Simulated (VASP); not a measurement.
# Cr (Pm-3m) in VASP: notebook, part 2 of 2

VASP 6.6.1. The steps go on from the part before.

## Step 3: Single point, BLYP (volume scaled by 1.12)

Input file INCAR:

```
PREC = Accurate
ENCUT = 520
EDIFF = 1E-6
ISMEAR = -1
SIGMA = 0.1
LREAL = False
LASPH = True
NELM = 60
ALGO = Normal
ISIF = 2
LWAVE = False
LCHARG = False
GGA = B5
ALDAX = 1.0
AGGAX = 1.0
AGGAC = 1.0
ALDAC = 0.0
NBANDS = 12
```

Input file KPOINTS:

```
Automatic mesh
0
Gamma
  15 15 15
```

Input file POSCAR:

```
Cr
1.0
    2.4587437493      0.0000000000      0.0000000000
    0.0000000000      2.4587437493      0.0000000000
    0.0000000000      0.0000000000      2.4587437493
Cr
1
Direct
    0.0000000000      0.0000000000      0.0000000000
```

Potentials or basis: VASP PAW PBE potentials, release 64 (Cr_pv).

On the command line:

```console
$ cat potpaw_PBE.64/Cr_pv/POTCAR > POTCAR
$ mpirun -np 1 vasp_std > vasp.out
```

OUTCAR:

```text
PREC = Accurate
   ENCUT = 520
   EDIFF = 1E-6
   ISMEAR = -1
   LREAL = False
   LASPH = True
   NELM = 60
   ISIF = 2
   GGA = B5

 ion  position               nearest neighbor table
   1  0.000  0.000  0.000-

  LATTYP: Found a simple cubic cell.
 ALAT       =     2.4587437493

  Lattice vectors:

 A1 = (   2.4587437493,   0.0000000000,   0.0000000000)
 A2 = (   0.0000000000,   2.4587437493,   0.0000000000)
[... 527 lines left out ...]
      1     -34.7280      2.00000
      2     -34.4359      2.00000
      3     -34.1913      2.00000
      4       4.9552      2.00000
      5       6.4291      2.00000
      6       7.4110      1.99958
      7       9.1786      0.00020
      8       9.2498      0.00010
      9       9.8753      0.00000
     10      15.3573      0.00000
     11      17.2893      0.00000
     12      23.5058      0.00000

 [... further k-points ...]
[... 5 lines left out ...]
  --------------------------------------------------------------------------------------
  -------------------------------------------------------------------------------------
  Total       -1.3804214     -1.3804214     -1.3804214      0.0000000      0.0000000      0.0000000
  in kB     -148.7929857   -148.7929857   -148.7929857      0.0000000      0.0000000      0.0000000
  external PRESSURE =    -148.7929857 kB  Pullay stress =       0.0000000 kB

 VOLUME and BASIS-vectors are now :
 -----------------------------------------------------------------------------
  energy-cutoff  :      520.00
  volume of cell :       14.86
      direct lattice vectors                 reciprocal lattice vectors
     2.458743749  0.000000000  0.000000000     0.406711761  0.000000000  0.000000000
     0.000000000  2.458743749  0.000000000     0.000000000  0.406711761  0.000000000
     0.000000000  0.000000000  2.458743749     0.000000000  0.000000000  0.406711761

 POSITION                                       TOTAL-FORCE (eV/Angst)
 -----------------------------------------------------------------------------------
      0.00000      0.00000      0.00000         0.000000      0.000000      0.000000
 -----------------------------------------------------------------------------------
    total drift:                               -0.000000      0.000000      0.000000

  FREE ENERGIE OF THE ION-ELECTRON SYSTEM (eV)
  ---------------------------------------------------
  free  energy   TOTEN  =        -7.4288110280 eV

  energy  without entropy=       -7.3747700281  energy(sigma->0) =       -7.40179053
```

OSZICAR:

```text
N       E                     dE             d eps       ncg     rms          rms(c)
DAV:   1     0.848288389430E+02    0.84829E+02   -0.71099E+03  2888   0.113E+03
DAV:   2    -0.704798906861E+01   -0.91877E+02   -0.88131E+02  2940   0.286E+02
DAV:   3    -0.844855063925E+01   -0.14006E+01   -0.13904E+01  3264   0.437E+01
DAV:   4    -0.845709361926E+01   -0.85430E-02   -0.85427E-02  3172   0.345E+00
DAV:   5    -0.845721686451E+01   -0.12325E-03   -0.12325E-03  3208   0.383E-01    0.876E+00
DAV:   6    -0.745527239756E+01    0.10019E+01   -0.44277E+00  3036   0.298E+01    0.206E+00
DAV:   7    -0.742757091697E+01    0.27701E-01   -0.16005E-01  2992   0.592E+00    0.108E+00
DAV:   8    -0.742897058327E+01   -0.13997E-02   -0.90430E-03  3072   0.104E+00    0.123E-01
DAV:   9    -0.742882730994E+01    0.14327E-03   -0.84860E-04  3012   0.393E-01    0.294E-02
DAV:  10    -0.742881063244E+01    0.16677E-04   -0.53349E-05  3168   0.893E-02    0.445E-03
DAV:  11    -0.742881102802E+01   -0.39557E-06   -0.69676E-07  2140   0.119E-02
   1 F= -.74288110E+01 E0= -.74017905E+01  d E =-.540410E-01
```

Wall time 7.1 s (1 thread of Intel Xeon 6975P-C (Granite Rapids), shared host); peak memory 0.13 GiB.

Results:

- Free energy: -7.4288 eV
- Pressure: -14.9 GPa
- Band gap on the k mesh: zero (band 6 reaches 9.12 eV, above the bottom of band 7 at 7.74 eV)

Caveat: the PAW data sets were made with another functional, which shifts forces and pressure a little; the run has no spin polarisation. Spin polarisation is off, so any magnetic state and its effect on volume and gap are missing.
